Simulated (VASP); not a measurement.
Write the native input for VASP 6.6.1 that does the following.

- Task: single point
- Functional: PBE
- Dispersion: D3(BJ)
- Potentials or basis: VASP PAW PBE potentials, release 64 (C)
- Cutoff: 520 eV
- k mesh: 15 × 15 × 1
- Occupations: gaussian, width 0.1 eV
- Spin: no spin polarisation
- Dipole correction: yes
- Further INCAR settings: ALGO = Normal; EDIFF = 1e-06; NBANDS = 16; NELMDL = -8

The structure of C lies in POSCAR:

```
C
1.0
    2.4657005876      0.0000000000      0.0000000000
   -1.2328502938      2.1353593470      0.0000000000
    0.0000000000      0.0000000000     17.5000000000
C
4
Direct
    0.3333333333      0.6666666667      0.2571428571
    0.6666666667      0.3333333333      0.2571428571
    0.3333333333      0.6666666667      0.4120000000
    0.0000000000      1.0000000000      0.4120000000
```

One way to write it, as run:

INCAR

```
SYSTEM = C
  ALGO = Normal
  DIPOL = 0.5 0.5 0.335
  EDIFF = 1E-6
  ENCUT = 520
  GGA = PE
  GGA_COMPAT = .FALSE.
  IDIPOL = 3
  ISIF = 2
  ISMEAR = 0
  IVDW = 12
  LASPH = .TRUE.
  LCHARG = .TRUE.
  LDIPOL = .TRUE.
  LELF = .TRUE.
  LREAL = .FALSE.
  LVACPOTAV = .TRUE.
  LVHAR = .TRUE.
  LWAVE = .FALSE.
  NBANDS = 16
  NELM = 120
  NELMDL = -8
  PREC = Accurate
  SIGMA = 0.1
```

KPOINTS

```
k-points
0
G
  15 15 1
  0 0 0
```

Potentials or basis: VASP PAW PBE potentials, release 64 (C).

Command:

```sh
$ cat potpaw_PBE.64/C/POTCAR > POTCAR
$ mpirun -np 1 vasp_std > vasp.out
```

It gave:

```yaml
Largest_force: 0.490 eV/Å
Band_gap_on_the_k_mesh: zero (filled and empty bands touch)
Dispersion_energy_per_atom: -0.136 eV
```

Wall time 63 s on 1 thread of Intel(R) Xeon(R) Processor (Emerald Rapids), with other jobs on the host, peak memory 0.21 GiB.
